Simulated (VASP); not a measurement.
Here is a VASP 6.6.1 calculation.

File POSCAR:

```
GaP
1.0
    0.0000000000      2.7253992957      2.7253992957
    2.7253992957      0.0000000000      2.7253992957
    2.7253992957      2.7253992957      0.0000000000
Ga P
1 1
Direct
    0.0000000000      0.0000000000      0.0000000000
    0.2500000000      0.2500000000      0.2500000000
```

The input INCAR.step1:

```
  PREC = Accurate
  ENCUT = 500
  EDIFF = 1E-8
  ISMEAR = 0
  SIGMA = 0.01
  LREAL = F
  LASPH = T
  NELM = 80
  ALGO = Normal
  LWAVE = T
  LCHARG = F
  GGA = PE
```

The input INCAR.step2:

```
  PREC = Accurate
  ENCUT = 500
  EDIFF = 1E-8
  ISMEAR = 0
  SIGMA = 0.01
  LREAL = F
  LASPH = T
  NELM = 1
  ALGO = Exact
  LWAVE = T
  LCHARG = F
  GGA = PE
  NBANDS = 62
  LOPTICS = T
  ISTART = 1
```

The input INCAR.step3:

```
  PREC = Accurate
  ENCUT = 500
  EDIFF = 1E-8
  ISMEAR = 0
  SIGMA = 0.01
  LREAL = F
  LASPH = T
  ALGO = EVGW0
  LWAVE = F
  LCHARG = F
  GGA = PE
  NELMGW = 1
  NBANDS = 62
  ENCUTGW = 60
  NOMEGA = 48
  PRECFOCK = Fast
  ISTART = 1
  NBANDSGW = 17
```

KPOINTS

```
Automatic mesh
0
Gamma
  4 4 4
```

Potentials or basis: VASP PAW PBE potentials, release 64 (Ga_d_GW, P_GW).

Command:

```bash
$ cat potpaw_PBE.64/Ga_d_GW/POTCAR potpaw_PBE.64/P_GW/POTCAR > POTCAR
$ cp INCAR.step1 INCAR
$ mpirun -np 1 vasp_std > vasp.out
$ cp INCAR.step2 INCAR
$ mpirun -np 1 vasp_std > vasp.out
$ cp INCAR.step3 INCAR
$ mpirun -np 1 vasp_std > vasp.out
```

Estimate the quasiparticle gap.

1.88 eV.

Estimate the least direct quasiparticle gap.

2.74 eV.

Predict the band gap of the starting levels on the mesh.

1.63 eV.

What does it give for the least direct gap of the starting levels on the mesh?

1.81 eV.

Caveat: the k points lie up to 0.50 Å⁻¹ apart; bands, screening cutoff and mesh are small and nothing is extrapolated, so the quasiparticle values aren't converged.

Time and hardware: the VASP run behind this (2 atoms in its input) needed 2.9 min (wall time) on one MPI rank of AMD EPYC 7R43 (Zen 3). The host was shared with other jobs, which can slow a run.
